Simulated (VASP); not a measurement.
# Sr4Ti3BiO12 (a cell with a defect): single point with HSE06

System: Sr4Ti3BiO12 (a cell with a defect).

```
CELL_PARAMETERS angstrom
7.78282 0.00000 0.00000
0.00000 7.78282 0.00000
0.00000 0.00000 7.78282
ATOMIC_POSITIONS crystal
Sr 0.98740 0.98769 0.00052
Sr 0.97743 0.97766 0.49191
Sr 0.98742 0.51009 0.99661
Sr 0.98896 0.51237 0.49659
Sr 0.50982 0.98691 0.99687
Sr 0.51219 0.98923 0.49690
Sr 0.52147 0.52187 0.99054
Sr 0.51294 0.51350 0.50314
Bi 0.25336 0.25389 0.25293
Bi 0.24772 0.24823 0.75170
Ti 0.24867 0.74633 0.23645
Ti 0.24898 0.75465 0.73606
Ti 0.74588 0.24885 0.23648
Ti 0.75421 0.24932 0.73605
Ti 0.74693 0.74710 0.24762
Ti 0.75098 0.75133 0.74806
O 0.30556 0.30784 0.00414
O 0.19120 0.19286 0.49904
O 0.24609 0.69204 0.00650
O 0.25514 0.80660 0.50446
O 0.69105 0.24628 0.00660
O 0.80575 0.25524 0.50439
O 0.75610 0.75632 0.99879
O 0.74456 0.74492 0.49831
O 0.98440 0.25485 0.19764
O 0.97836 0.25048 0.82068
O 0.99792 0.74908 0.25408
O 0.99749 0.75211 0.74376
O 0.51840 0.25037 0.32348
O 0.51714 0.24649 0.69491
O 0.50242 0.74873 0.24283
O 0.50284 0.75151 0.75449
O 0.25369 0.98522 0.19762
O 0.25072 0.97903 0.82069
O 0.25034 0.51915 0.32350
O 0.24528 0.51778 0.69479
O 0.74913 0.99829 0.25403
O 0.75103 0.99786 0.74372
O 0.74760 0.50268 0.24292
O 0.75169 0.50315 0.75445
```

```yaml
Program: VASP 6.6.1
Task: single point
Functional: HSE06
Potentials_or_basis: VASP PAW PBE potentials, release 64 (Sr_sv, Bi_d, Ti_sv, O)
Cutoff: 520 eV
k_mesh: 1 × 1 × 1, shifted
Occupations: fermi-dirac, width 0.05 eV
Spin: no spin polarisation
```

| Item | Value |
| --- | --- |
| Pressure | 14.1 GPa |
| Largest force | 0.434 eV/Å |
| Band gap on the k mesh | 1.84 eV |

Forces on the atoms (eV/Å):
```
Sr   0.007  0.013  0.004
Sr   0.045  0.055  0.007
Sr   0.009 -0.026 -0.009
Sr   0.029 -0.032  0.020
Sr  -0.020  0.042 -0.005
Sr  -0.019  0.051  0.015
Sr  -0.034 -0.056 -0.005
Sr  -0.021 -0.037  0.012
Bi  -0.015 -0.018  0.072
Bi   0.015  0.005 -0.026
Ti   0.022  0.025  0.018
Ti  -0.012 -0.020 -0.024
Ti   0.005  0.024  0.003
Ti  -0.037 -0.005 -0.014
Ti   0.014  0.008 -0.020
Ti   0.037  0.018  0.010
O   -0.245 -0.258  0.212
O    0.283  0.273 -0.184
O    0.004  0.078  0.127
O   -0.033 -0.070  0.083
O    0.075  0.000  0.123
O   -0.060 -0.029  0.090
O   -0.027 -0.024  0.007
O    0.009  0.009 -0.006
O    0.100  0.004  0.107
O   -0.019 -0.006 -0.181
O   -0.051 -0.012 -0.034
O   -0.087  0.009 -0.006
O   -0.166 -0.003 -0.248
O    0.046  0.010  0.133
O    0.066 -0.008  0.000
O    0.075 -0.004 -0.033
O    0.011  0.075  0.108
O   -0.009 -0.022 -0.184
O   -0.001 -0.147 -0.253
O    0.016  0.059  0.140
O   -0.013 -0.066 -0.030
O    0.008 -0.099 -0.002
O    0.000  0.095 -0.001
O   -0.006  0.087 -0.031
```

Stress tensor (GPa, compression positive):
```
14.61  0.57 -0.40
 0.57 14.61 -0.43
-0.40 -0.43 13.08
```

Levels at points of the mesh, in eV from the valence-band top:
```
           k point  band 160  band 161  band 162  band 163  band 164  band 165  band 166  band 167
(0.25, 0.25, 0.25)     -2.50     -2.45     -2.36      0.00      1.84      2.22      2.31      2.68
```

Wall time 17 min on 1 thread of Intel(R) Xeon(R) 6975P-C (Granite Rapids) (shared host), peak memory 0.68 GiB.

Caveat: the PAW data sets were made with another functional, which shifts forces and pressure a little; spin-orbit coupling is left out, which moves the levels of the heavy elements.
